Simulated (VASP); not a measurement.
Set up this calculation in VASP 6.6.1, as the native input.

* Task: relaxation of cell and atoms
* Functional: PBEsol
* Potentials or basis: VASP PAW PBE potentials, release 64 (Sr_sv, Cl)
* Cutoff: 500 eV
* k mesh: 6 × 6 × 1
* Occupations: fermi-dirac, width 0.02 eV
* Spin: no spin polarisation
* Dipole correction: yes
* Further INCAR settings: ALGO = Normal; EDIFF = 1e-07; NELMDL = -8; IBRION = 2; EDIFFG = -0.005; NSW = 80; ISIF = 3

The structure of SrCl2 lies in POSCAR:

```
SrCl2
1.0
    4.4503496037      0.0000000000      0.0000000000
   -2.2251748019      3.8541158126      0.0000000000
    0.0000000000      0.0000000000     30.6433977160
Sr Cl
1 2
Direct
    0.0000000000      0.0000000000      0.2937011125
    0.3333333333      0.6666666667      0.3393436114
    0.6666666667      0.3333333333      0.2480586136
```

The input as run:

INCAR

```
  ALGO = Normal
  DIPOL = 0.5 0.5 0.294
  EDIFF = 1E-7
  EDIFFG = -0.005
  ENCUT = 500
  GGA = PS
  GGA_COMPAT = F
  IBRION = 2
  IDIPOL = 3
  ISIF = 3
  ISMEAR = -1
  LASPH = T
  LATTICE_CONSTRAINTS = .TRUE. .TRUE. .FALSE.
  LCHARG = F
  LDIPOL = T
  LREAL = F
  LWAVE = F
  NELM = 120
  NELMDL = -8
  NELMIN = 4
  NSW = 80
  PREC = Accurate
  SIGMA = 0.02
```

KPOINTS

```
k-points
0
Gamma
  6 6 1
```

Potentials or basis: VASP PAW PBE potentials, release 64 (Sr_sv, Cl).

The run is started by

```bash
$ cat potpaw_PBE.64/Sr_sv/POTCAR potpaw_PBE.64/Cl/POTCAR > POTCAR
$ mpirun -np 1 vasp_std > vasp.out
```

It gave:

The relaxed cell is a = 4.380 Å, b = 4.380 Å, c = 30.643 Å, α = 90.00°, β = 90.00°, γ = 120.00°, the space group after relaxing (to 0.1 Å) is P-3m1 (No. 164) and the energy gained by relaxing is 5.3 meV/atom. The ionic steps are 5. The largest force after relaxing is 0.005 eV/Å and the band gap on the k mesh is 5.85 eV (least direct gap 5.95 eV).

Caveat: the relaxation moved the vacuum too, so the length across it says nothing of the material; the PAW data sets were made with another functional, which shifts forces and pressure a little.

It took 4.1 min on 1 thread of AMD EPYC 9R45 96-Core Processor (Zen 5), with other jobs on the host, peak memory 0.56 GiB.
